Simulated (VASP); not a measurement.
The system is Be2S3.

```
Be S
1.0
     3.83312   -3.31796    0.00000
     3.83312    3.31796    0.00000
     0.00000    0.00000    5.84569
Be S
4 6
Direct
  0.65222 0.34778 0.22255
  0.34778 0.65222 0.72255
  0.08040 0.91960 0.26562
  0.91960 0.08040 0.76562
  0.35732 0.64268 0.08446
  0.64268 0.35732 0.58446
  0.69803 0.96859 0.07519
  0.30197 0.03141 0.57519
  0.03141 0.30197 0.07519
  0.96859 0.69803 0.57519
```

The cell was generated, and may not be a known phase.

```yaml
Program: VASP 6.6.1
Task: relaxation of cell and atoms
Functional: PBE
Potentials_or_basis: VASP PAW PBE potentials, release 64 (Be, S)
Cutoff: 600 eV
k_mesh: 4 × 4 × 4
Occupations: gaussian, width 0.1 eV
Spin: no spin polarisation
```

At the start: pressure 1.2 GPa; volume 14.87 Å³/atom.

**Question.** How do energy, volume and symmetry change on relaxing?

**Answer.** Over 16 steps the energy falls by 66.2 meV/atom and the volume is 16.85 Å³/atom (+13.3 %); space group Cmc2_1 (No. 36, to 0.1 Å) before and after.

The path:
```csv
step,energy change (eV),largest force (eV/Å),pressure (GPa),volume (Å³)
1,0.0000,0.5228,1.17,148.69
2,-0.1089,0.6986,0.50,151.02
3,-0.2270,0.8056,-0.47,155.89
4,-0.2910,0.7030,-0.25,156.74
5,-0.4345,0.7538,0.49,159.31
6,-0.3379,1.4225,2.96,164.53
7,-0.4707,0.8710,1.10,160.80
8,-0.4728,0.9049,1.29,161.26
9,-0.5516,0.7723,0.64,164.02
10,-0.6042,0.4979,-0.16,168.69
11,-0.6454,0.2225,-0.52,169.12
12,-0.6463,0.1742,-0.57,169.20
13,-0.6551,0.1013,-0.02,168.24
14,-0.6570,0.1089,0.39,167.56
15,-0.6606,0.0680,0.19,168.02
16,-0.6617,0.0378,0.00,168.46
```

Final structure:
```xyz
10
Lattice="4.2165 -3.3668 0.0000 4.2165 3.3668 0.0000 0.0000 0.0000 5.9335" Properties=species:S:1:pos:R:3 pbc="T T T"
Be    4.2165   -0.9231    1.3686
Be    4.2165    0.9231    4.3353
Be    4.2165    2.6498    1.5343
Be    4.2165   -2.6498    4.5011
S     4.2165    0.8998    0.4491
S     4.2165   -0.8998    3.4159
S     7.3079    0.8855    0.4689
S     1.1252   -0.8855    3.4357
S     1.1252    0.8855    0.4689
S     7.3079   -0.8855    3.4357
```

The PBE cell relaxation behind this (10 atoms in its input) took 32 min (wall time) on one MPI rank of virtual AMD Turin. Launch command: `mpirun -np 1 vasp_std > vasp.out`. The host was shared with other jobs, which can slow a run.
